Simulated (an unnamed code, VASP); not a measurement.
**Al3S4I in VASP and in the unnamed code**

```xyz
8
Lattice="-3.9492 3.9492 3.0691 3.9492 -3.9492 3.0691 3.9492 3.9492 -3.0691" Properties=species:S:1:pos:R:3 pbc="T T T"
Al    3.9492    0.0000    2.2184
Al    0.0000    3.9492    2.2184
Al    0.0000    0.0000    4.1439
S     1.5983    4.4654    0.6897
S     2.3509   -0.5162    3.7588
S     3.4329    1.5983    0.6897
S     0.5162    2.3509    3.7588
I     0.0000    0.0000    0.5811
```

Alike in both runs: functional PBE; k mesh 3 × 3 × 3; occupations gaussian, width 0.15 eV; no spin polarisation.

The unnamed code relaxed the structure, and its values are those at the end. VASP's run is a single point on that final structure, the one shown.

|  | VASP | unnamed code |
| --- | --- | --- |
| version | VASP 6.6.1 | unnamed code |
| potentials or method | VASP PAW PBE potentials, release 64 (Al, S, I) | scalar-relativistic, plane waves, PAW |
| plane-wave cutoff (eV) | 520 | 420 |
| valence electrons in the cell | 40 | 50 |

|  | VASP | unnamed code | unnamed code less VASP |
| --- | --- | --- | --- |
| gap on the k mesh at the Fermi level (eV) | 2.15 | 2.14 | -0.005 |
| least direct gap on the mesh (eV) | 2.19 | 2.18 | -0.007 |
| pressure (GPa) | 0.0 | 0.2 | +0.10 |
| rms of the force components (eV/Å) | 0.015 | 0.016 | +0.0007 |

VASP's potentials hold 40 valence electrons a cell and the unnamed code's 50, so a difference there can come from the potentials and not from the codes.

The k mesh is coarse, so the values compare programs but aren't converged. Spin-orbit coupling is off throughout.

Time and hardware:

- unnamed code: 19 s of wall time on 1 thread of an AMD EPYC 9R45 (Zen 5), started by `dft run input.yaml --threads 1 --pin off --max-ram 2560MiB --backend cpu --events-out ev --progress --plain --runs-dir out`.

Each run was timed once on a host shared with other jobs, which can slow it. The unnamed code's time covers its whole relaxation, of 14 steps. The unnamed code was a development build. These times show the scale of the cost.
